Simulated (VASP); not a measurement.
Here is a VASP 6.6.1 calculation.

The input INCAR:

```
SYSTEM = Ba
PREC = Accurate
ENCUT = 500
EDIFF = 1E-6
ISMEAR = -1
SIGMA = 0.1
LREAL = .FALSE.
LASPH = .TRUE.
NELM = 120
ALGO = Normal
ISIF = 2
LWAVE = .FALSE.
LCHARG = .TRUE.
LELF = .TRUE.
LVHAR = .TRUE.
NBANDS = 17
GGA_COMPAT = .FALSE.
```

KPOINTS

```
regular mesh
0
G
  6 6 4
  0 0 0
```

File POSCAR:

```
Ba
1.0
    4.2400984314      0.0000000000      0.0000000000
   -2.1200492157      3.6720329562      0.0000000000
    0.0000000000      0.0000000000      6.8778928820
Ba
2
Direct
    0.3333333333      0.6666666667      0.2500000000
    0.6666666667      0.3333333333      0.7500000000
```

Potentials or basis: VASP PAW LDA potentials, release 64 (Ba_sv).

The run is started by

```bash
$ cat potpaw_LDA.64/Ba_sv/POTCAR > POTCAR
$ mpirun -np 1 vasp_std > vasp.out
```

Q: Predict the band gap on the k mesh.

A: Zero (bands 10 and 11 overlap by 0.57 eV).

Q: Predict the pressure.

A: 0.1 GPa.

Caveat: spin-orbit coupling is left out, which moves the levels of the heavy elements.

Time and hardware: the LDA single point behind this (2 atoms in its input) needed 21 s of wall time on one MPI rank of Intel Xeon 8481C. The host was shared, so the time is rough.
